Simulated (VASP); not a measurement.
# Co (Fd-3m) in VASP: further runs, part 2 of 2

VASP 6.6.1. The steps go on from the part before.

### 3 Electric field gradients, PBE, collinear spin, ferromagnetic start (15.40 Å³/atom)

File INCAR:

```
SYSTEM = Co
  ALGO = Normal
  EDIFF = 1E-8
  ENCUT = 520
  GGA = PE
  ISIF = 2
  ISMEAR = -1
  ISPIN = 2
  LASPH = .TRUE.
  LCHARG = .FALSE.
  LEFG = .TRUE.
  LMAXMIX = 4
  LORBIT = 11
  LREAL = .FALSE.
  LWAVE = .FALSE.
  MAGMOM = 2 2
  NBANDS = 20
  NELM = 150
  PREC = Accurate
  SIGMA = 0.05
```

File KPOINTS:

```
k-points
0
G
  12 12 12
  0 0 0
```

File POSCAR:

```
Co
1.0
    0.0000000000      2.4878961276      2.4878961276
    2.4878961276      0.0000000000      2.4878961276
    2.4878961276      2.4878961276      0.0000000000
Co
2
Direct
    0.0000000000      0.0000000000      0.0000000000
    0.2500000000      0.2500000000      0.2500000000
```

Potentials or basis: VASP PAW PBE potentials, release 64 (Co).

On the command line:

```bash
> cat potpaw_PBE.64/Co/POTCAR > POTCAR
> mpirun -np 1 vasp_std > vasp.out
```

OUTCAR:

```text
SYSTEM = Co
   EDIFF = 1E-8
   ENCUT = 520
   GGA = PE
   ISIF = 2
   ISMEAR = -1
   ISPIN = 2
   LASPH = .TRUE.
   LORBIT = 11
   LREAL = .FALSE.
   NELM = 150
   PREC = Accurate

 ion  position               nearest neighbor table
   1  0.000  0.000  0.000-   2 2.15   2 2.15   2 2.15   2 2.15
   2  0.250  0.250  0.250-   1 2.15   1 2.15   1 2.15   1 2.15

  LATTYP: Found a face centered cubic cell.
 ALAT       =     4.9757922552

  Lattice vectors:

 A1 = (   0.0000000000,   2.4878961276,   2.4878961276)
 A2 = (   2.4878961276,   0.0000000000,   2.4878961276)
 A3 = (   2.4878961276,   2.4878961276,   0.0000000000)

Analysis of symmetry for initial positions (statically):
=====================================================================
 Subroutine PRICEL returns:
 Original cell was already a primitive cell.

 Routine SETGRP: Setting up the symmetry group for a
 face centered cubic supercell.

 Subroutine GETGRP returns: Found 48 space group operations
 (whereof 24 operations were pure point group operations)
 out of a pool of 48 trial point group operations.

The static configuration has the point symmetry T_d .
 The point group associated with its full space group is O_h .

Analysis of symmetry for dynamics (positions and initial velocities):
=====================================================================
 Subroutine PRICEL returns:
 Original cell was already a primitive cell.

 Routine SETGRP: Setting up the symmetry group for a
 face centered cubic supercell.

 Subroutine GETGRP returns: Found 48 space group operations
[... 1291 lines left out ...]
  -------------------------------------------------------------------------------------
  Total        1.2091715      1.2091715      1.2091715     -0.0000000     -0.0000000      0.0000000
  in kB       62.9030565     62.9030565     62.9030565     -0.0000000     -0.0000000      0.0000000
  external PRESSURE =      62.9030565 kB  Pullay stress =       0.0000000 kB

 VOLUME and BASIS-vectors are now :
 -----------------------------------------------------------------------------
  energy-cutoff  :      520.00
  volume of cell :       30.80
      direct lattice vectors                 reciprocal lattice vectors
     0.000000000  2.487896128  2.487896128    -0.200973021  0.200973021  0.200973021
     2.487896128  0.000000000  2.487896128     0.200973021 -0.200973021  0.200973021
     2.487896128  2.487896128  0.000000000     0.200973021  0.200973021 -0.200973021

 POSITION                                       TOTAL-FORCE (eV/Angst)
 -----------------------------------------------------------------------------------
      0.00000      0.00000      0.00000        -0.000000      0.000000      0.000000
      1.24395      1.24395      1.24395         0.000000     -0.000000     -0.000000
 -----------------------------------------------------------------------------------
    total drift:                                0.000000      0.000000      0.000000

  FREE ENERGIE OF THE ION-ELECTRON SYSTEM (eV)
  ---------------------------------------------------
  free  energy   TOTEN  =       -11.4864828248 eV

  energy  without entropy=      -11.4685411231  energy(sigma->0) =      -11.47751197

 Electric field gradients (V/A^2)
---------------------------------------------------------------------
 ion       V_xx      V_yy      V_zz      V_xy      V_xz      V_yz
---------------------------------------------------------------------
   1      -0.000    -0.000    -0.000     0.002     0.002     0.002
   2      -0.000    -0.000    -0.000     0.002     0.002     0.002
---------------------------------------------------------------------

 Electric field gradients after diagonalization (V/A^2)
 (convention: |V_zz| > |V_xx| > |V_yy|)
----------------------------------------------------------------------
 ion       V_xx      V_yy      V_zz     asymmetry (V_yy - V_xx)/ V_zz
----------------------------------------------------------------------
   1      -0.002    -0.002     0.003       0.000
   2      -0.002    -0.002     0.003       0.000
----------------------------------------------------------------------

           NMR quadrupolar parameters

 Cq : quadrupolar parameter    Cq=e*Q*V_zz/h
 eta: asymmetry parameters     (V_yy - V_xx)/ V_zz
 Q  : nuclear electric quadrupole moment in mb (millibarn)
----------------------------------------------------------------------
 ion       Cq(MHz)       eta       Q (mb)
----------------------------------------------------------------------
   1       0.000       0.000       1.000
   2       0.000       0.000       1.000
----------------------------------------------------------------------

 total charge

# of ion       s       p       d       tot
------------------------------------------
    1        0.552   0.380   7.350   8.282
    2        0.552   0.380   7.350   8.282
--------------------------------------------------
tot          1.104   0.759  14.699  16.563

 magnetization (x)

# of ion       s       p       d       tot
------------------------------------------
    1       -0.029  -0.008   1.712   1.676
    2       -0.029  -0.008   1.712   1.676
--------------------------------------------------
tot         -0.057  -0.016   3.425   3.352
```

OSZICAR:

```text
N       E                     dE             d eps       ncg     rms          rms(c)
DAV:   1     0.967841505162E+02    0.96784E+02   -0.78622E+03  5832   0.109E+03
DAV:   2    -0.757392614319E+01   -0.10436E+03   -0.93185E+02  5832   0.209E+02
DAV:   3    -0.125181483105E+02   -0.49442E+01   -0.47552E+01  6484   0.581E+01
[... 10 lines left out ...]
DAV:  14    -0.114864815663E+02   -0.40327E-04   -0.14430E-05  7596   0.603E-02    0.167E-02
DAV:  15    -0.114864824491E+02   -0.88277E-06   -0.15792E-06  8280   0.117E-02    0.319E-03
DAV:  16    -0.114864825620E+02   -0.11289E-06   -0.75216E-08  7324   0.294E-03    0.931E-04
DAV:  17    -0.114864827857E+02   -0.22373E-06   -0.68102E-09  4328   0.784E-04    0.690E-04
DAV:  18    -0.114864828309E+02   -0.45256E-07   -0.39439E-09  3232   0.869E-04    0.219E-04
DAV:  19    -0.114864828248E+02    0.61168E-08   -0.64237E-10  3096   0.368E-04
   1 F= -.11486483E+02 E0= -.11477512E+02  d E =-.179417E-01  mag=     3.3847
```

stdout:

```text
POSCAR found type information on POSCAR Co
 POSCAR found :  1 types and       2 ions
 scaLAPACK will be used
 LDA part: xc-table for (Slater+PW92), standard interpolation
 POSCAR, INCAR and KPOINTS ok, starting setup
 FFT: planning ... GRIDC
 FFT: planning ... GRID_SOFT
 FFT: planning ... GRID
 WAVECAR not read
 entering main loop
ion   1

ion   2
```

Run time: 53 s. Hardware: 1 thread of Intel Xeon 6975P-C (Granite Rapids), shared host; peak memory 0.21 GiB.

Results:

- Free energy: -11.4865 eV
- Pressure: 6.3 GPa
- Net moment: 3.38 μB per cell
- Site moments: Co +1.68 μB
- Largest electric field gradient by atom: under 0.05 V/Å² on every atom
- Valence electrons inside the program's atomic spheres: Co 8.28

Levels at points of the mesh, in eV from the Fermi level:
Spin up:
```
           k point  band 7  band 8  band 9  band 10  band 11  band 12  band 13  band 14  band 15  band 16
(0.00, 0.00, 0.00)   -1.57   -1.57   -1.57    -0.52    -0.52    12.83    12.83    12.83    13.14    13.14
(0.50, 0.00, 0.00)   -1.43   -1.27   -1.27    -0.59    -0.59     0.91     9.37     9.37    12.47    13.30
(0.50, 0.50, 0.00)   -1.96   -1.96   -0.41    -0.41     1.40     1.40     4.82     4.82    10.08    10.08
```
Spin down:
| k point | band 3 | band 4 | band 5 | band 6 | band 7 | band 8 | band 9 | band 10 | band 11 | band 12 |
| --- | --- | --- | --- | --- | --- | --- | --- | --- | --- | --- |
| (0.00, 0.00, 0.00) | -1.85 | -1.83 | -1.83 | -1.83 | 0.01 | 0.01 | 0.01 | 1.54 | 1.54 | 13.29 |
| (0.50, 0.00, 0.00) | -1.78 | -1.78 | -1.77 | -1.77 | -1.13 | 0.60 | 0.60 | 1.23 | 1.23 | 2.34 |
| (0.50, 0.50, 0.00) | -1.70 | -1.70 | -1.37 | -1.37 | -0.11 | -0.11 | 1.38 | 1.38 | 2.63 | 2.63 |

Caveat: the cell stands under pressure.

### 4 Electric field gradients, PBE, collinear spin, ferromagnetic start (16.05 Å³/atom)

This run uses another cell than the first one, of 16.05 Å³/atom.

File INCAR:

```
SYSTEM = Co
PREC = Accurate
ENCUT = 520
EDIFF = 1E-8
ISMEAR = -1
SIGMA = 0.05
LREAL = .FALSE.
LASPH = .TRUE.
NELM = 150
ALGO = Normal
ISIF = 2
LWAVE = .FALSE.
LCHARG = .FALSE.
ISPIN = 2
MAGMOM = 2 2
LORBIT = 11
LMAXMIX = 4
GGA = PE
LEFG = .TRUE.
NBANDS = 20
```

File KPOINTS:

```
Automatic mesh
0
G
  12 12 12
  0 0 0
```

File POSCAR:

```
Co
1.0
    0.0000000000      2.5222492568      2.5222492568
    2.5222492568      0.0000000000      2.5222492568
    2.5222492568      2.5222492568      0.0000000000
Co
2
Direct
    0.0000000000      0.0000000000      0.0000000000
    0.2500000000      0.2500000000      0.2500000000
```

Potentials or basis: VASP PAW PBE potentials, release 64 (Co).

On the command line:

```bash
> cat potpaw_PBE.64/Co/POTCAR > POTCAR
> mpirun -np 1 vasp_std > vasp.out
```

OUTCAR:

```text
SYSTEM = Co
   PREC = Accurate
   ENCUT = 520
   EDIFF = 1E-8
   ISMEAR = -1
   LREAL = .FALSE.
   LASPH = .TRUE.
   NELM = 150
   ISIF = 2
   ISPIN = 2
   LORBIT = 11
   GGA = PE

 ion  position               nearest neighbor table
   1  0.000  0.000  0.000-   2 2.18   2 2.18   2 2.18   2 2.18
   2  0.250  0.250  0.250-   1 2.18   1 2.18   1 2.18   1 2.18

  LATTYP: Found a face centered cubic cell.
 ALAT       =     5.0444985136

  Lattice vectors:

 A1 = (   0.0000000000,   2.5222492568,   2.5222492568)
 A2 = (   2.5222492568,   0.0000000000,   2.5222492568)
 A3 = (   2.5222492568,   2.5222492568,   0.0000000000)

Analysis of symmetry for initial positions (statically):
=====================================================================
 Subroutine PRICEL returns:
 Original cell was already a primitive cell.

 Routine SETGRP: Setting up the symmetry group for a
 face centered cubic supercell.

 Subroutine GETGRP returns: Found 48 space group operations
 (whereof 24 operations were pure point group operations)
 out of a pool of 48 trial point group operations.

The static configuration has the point symmetry T_d .
 The point group associated with its full space group is O_h .

Analysis of symmetry for dynamics (positions and initial velocities):
=====================================================================
 Subroutine PRICEL returns:
 Original cell was already a primitive cell.

 Routine SETGRP: Setting up the symmetry group for a
 face centered cubic supercell.

 Subroutine GETGRP returns: Found 48 space group operations
 (whereof 24 operations were pure point group operations)
 out of a pool of 48 trial point group operations.

The dynamic configuration has the point symmetry T_d .
 The point group associated with its full space group is O_h .

Analysis of structural, dynamic, and magnetic symmetry:
=====================================================================
 Subroutine PRICEL returns:
 Original cell was already a primitive cell.

 Routine SETGRP: Setting up the symmetry group for a
 face centered cubic supercell.

 Subroutine GETGRP returns: Found 48 space group operations
 (whereof 24 operations were pure point group operations)
 out of a pool of 48 trial point group operations.

The overall configuration has the point symmetry T_d .
 The point group associated with its full space group is O_h .

 Subroutine INISYM returns: Found 48 space group operations
 (whereof 24 operations are pure point group operations),
 and found     1 'primitive' translations

----------------------------------------------------------------------------------------

                                     Primitive cell

  volume of cell :      32.0918

  direct lattice vectors                    reciprocal lattice vectors
     0.000000000  2.522249257  2.522249257    -0.198235761  0.198235761  0.198235761
     2.522249257  0.000000000  2.522249257     0.198235761 -0.198235761  0.198235761
     2.522249257  2.522249257  0.000000000     0.198235761  0.198235761 -0.198235761

  length of vectors
[... 111 lines left out ...]
   LEPSILON=     F    determine dielectric tensor
   LRPA    =     F    only Hartree local field effects (RPA)
 spin polarized calculation
  energy-cutoff  :      520.00
  volume of cell :       32.09
 maximum number of plane-waves:       886
   NGX = 13   NGY = 13   NGZ = 13

 number of electron      18.0000009 magnetization       3.4330548

 Free energy of the ion-electron system (eV)
  ---------------------------------------------------
  ext. energy  EPLUGINS =         0.00000000
  ---------------------------------------------------
  free energy    TOTEN  =       -11.51743955 eV

  energy without entropy =      -11.50136484  energy(sigma->0) =      -11.50940220

 E-fermi :   5.4865     XC(G=0): -10.9509

 val. band max:        5.4806948930   @ k =  -0.2500   0.0833   0.0000
 cond. band min:       5.5012168509   @ k =  -0.1667   0.2500   0.0833
 fundamental gap:      0.0205219579
 Fermi energy:         5.4864883208

 spin component 1

 k-point     1 :       0.0000    0.0000    0.0000
  band No.  band energies     occupation
      1      -1.0361      1.00000
      2       2.0838      1.00000
      3       2.0838      1.00000
      4       2.3132      1.00000
      5       2.3132      1.00000
      6       2.3132      1.00000
[... 541 lines left out ...]
     19      24.9288      0.00000
     20      25.2637      0.00000

 [... further k-points ...]

 spin component 2

 k-point     1 :       0.0000    0.0000    0.0000
  band No.  band energies     occupation
      1      -0.9273      1.00000
      2       3.7462      1.00000
      3       3.7462      1.00000
      4       3.7462      1.00000
      5       3.7575      1.00000
      6       3.7575      1.00000
[... 541 lines left out ...]
     19      25.2144      0.00000
     20      25.5092      0.00000

 [... further k-points ...]

------------------------ aborting loop because EDIFF is reached ----------------------------------------

  FORCE on cell =-STRESS in cart. coord.  units (eV):
  Direction    XX          YY          ZZ          XY          YZ          ZX
  --------------------------------------------------------------------------------------
  -------------------------------------------------------------------------------------
  Total        0.3023925      0.3023925      0.3023925     -0.0000000      0.0000000      0.0000000
  in kB       15.0968918     15.0968918     15.0968918     -0.0000000      0.0000000      0.0000000
  external PRESSURE =      15.0968918 kB  Pullay stress =       0.0000000 kB

 VOLUME and BASIS-vectors are now :
 -----------------------------------------------------------------------------
  energy-cutoff  :      520.00
  volume of cell :       32.09
      direct lattice vectors                 reciprocal lattice vectors
     0.000000000  2.522249257  2.522249257    -0.198235761  0.198235761  0.198235761
     2.522249257  0.000000000  2.522249257     0.198235761 -0.198235761  0.198235761
     2.522249257  2.522249257  0.000000000     0.198235761  0.198235761 -0.198235761

 POSITION                                       TOTAL-FORCE (eV/Angst)
 -----------------------------------------------------------------------------------
      0.00000      0.00000      0.00000         0.000000      0.000000      0.000000
      1.26112      1.26112      1.26112        -0.000000     -0.000000     -0.000000
 -----------------------------------------------------------------------------------
    total drift:                                0.000000      0.000000      0.000000

  FREE ENERGIE OF THE ION-ELECTRON SYSTEM (eV)
  ---------------------------------------------------
  free  energy   TOTEN  =       -11.5174395458 eV

  energy  without entropy=      -11.5013648443  energy(sigma->0) =      -11.50940220

 Electric field gradients (V/A^2)
---------------------------------------------------------------------
 ion       V_xx      V_yy      V_zz      V_xy      V_xz      V_yz
---------------------------------------------------------------------
   1      -0.000    -0.000    -0.000     0.001     0.001     0.001
   2      -0.000    -0.000    -0.000     0.001     0.001     0.001
---------------------------------------------------------------------

 Electric field gradients after diagonalization (V/A^2)
 (convention: |V_zz| > |V_xx| > |V_yy|)
----------------------------------------------------------------------
 ion       V_xx      V_yy      V_zz     asymmetry (V_yy - V_xx)/ V_zz
----------------------------------------------------------------------
   1      -0.001    -0.001     0.002       0.000
   2      -0.001    -0.001     0.002       0.000
----------------------------------------------------------------------

           NMR quadrupolar parameters

 Cq : quadrupolar parameter    Cq=e*Q*V_zz/h
 eta: asymmetry parameters     (V_yy - V_xx)/ V_zz
 Q  : nuclear electric quadrupole moment in mb (millibarn)
----------------------------------------------------------------------
 ion       Cq(MHz)       eta       Q (mb)
----------------------------------------------------------------------
   1       0.000       0.000       1.000
   2       0.000       0.000       1.000
----------------------------------------------------------------------

 total charge

# of ion       s       p       d       tot
------------------------------------------
    1        0.539   0.357   7.324   8.220
    2        0.539   0.357   7.324   8.220
--------------------------------------------------
tot          1.077   0.714  14.648  16.440

 magnetization (x)

# of ion       s       p       d       tot
------------------------------------------
    1       -0.029  -0.011   1.746   1.706
    2       -0.029  -0.011   1.746   1.706
--------------------------------------------------
tot         -0.058  -0.022   3.492   3.412
```

OSZICAR:

```text
N       E                     dE             d eps       ncg     rms          rms(c)
DAV:   1     0.967839329216E+02    0.96784E+02   -0.78353E+03  5800   0.108E+03
DAV:   2    -0.765830782258E+01   -0.10444E+03   -0.93334E+02  5820   0.208E+02
DAV:   3    -0.125683676029E+02   -0.49101E+01   -0.46978E+01  6484   0.578E+01
DAV:   4    -0.126553106592E+02   -0.86943E-01   -0.86838E-01  7264   0.678E+00
[... 10 lines left out ...]
DAV:  15    -0.115174393784E+02    0.44610E-06   -0.24879E-07  7512   0.684E-03    0.219E-03
DAV:  16    -0.115174395382E+02   -0.15983E-06   -0.23801E-08  6336   0.223E-03    0.277E-04
DAV:  17    -0.115174395542E+02   -0.15963E-07   -0.21050E-09  3248   0.459E-04    0.170E-04
DAV:  18    -0.115174395394E+02    0.14771E-07   -0.98985E-10  3128   0.400E-04    0.612E-05
DAV:  19    -0.115174395458E+02   -0.64533E-08   -0.19467E-10  3072   0.143E-04
   1 F= -.11517440E+02 E0= -.11509402E+02  d E =-.160747E-01  mag=     3.4331
```

Run time: 52 s. Hardware: 1 thread of Intel Xeon 6975P-C (Granite Rapids), shared host; peak memory 0.21 GiB.

Results:

| Property | Result |
| --- | --- |
| Free energy | -11.5174 eV |
| Pressure | 1.5 GPa |
| Net moment | 3.43 μB per cell |
| Site moments | Co +1.71 μB |
| Largest electric field gradient by atom | under 0.05 V/Å² on every atom |
| Valence electrons inside the program's atomic spheres | Co 8.22 |

Levels at points of the mesh, in eV from the Fermi level:
Spin up:
```tsv
k point	band 9	band 10	band 11	band 12	band 13	band 14
(0.00, 0.00, 0.00)	-1.59	-0.61	-0.61	12.39	12.39	12.39
(0.50, 0.00, 0.00)	-1.32	-0.67	-0.67	0.77	9.04	9.04
(0.50, 0.50, 0.00)	-0.50	-0.50	1.28	1.28	4.68	4.68
```
Spin down:
```csv
k point,band 3,band 4,band 5,band 6,band 7,band 8,band 9,band 10,band 11,band 12
"(0.00, 0.00, 0.00)",-1.74,-1.74,-1.73,-1.73,0.02,0.02,0.02,1.47,1.47,12.84
"(0.50, 0.00, 0.00)",-1.69,-1.69,-1.65,-1.65,-1.11,0.58,0.58,1.17,1.17,2.22
"(0.50, 0.50, 0.00)",-1.61,-1.61,-1.37,-1.37,-0.08,-0.08,1.32,1.32,2.52,2.52
```
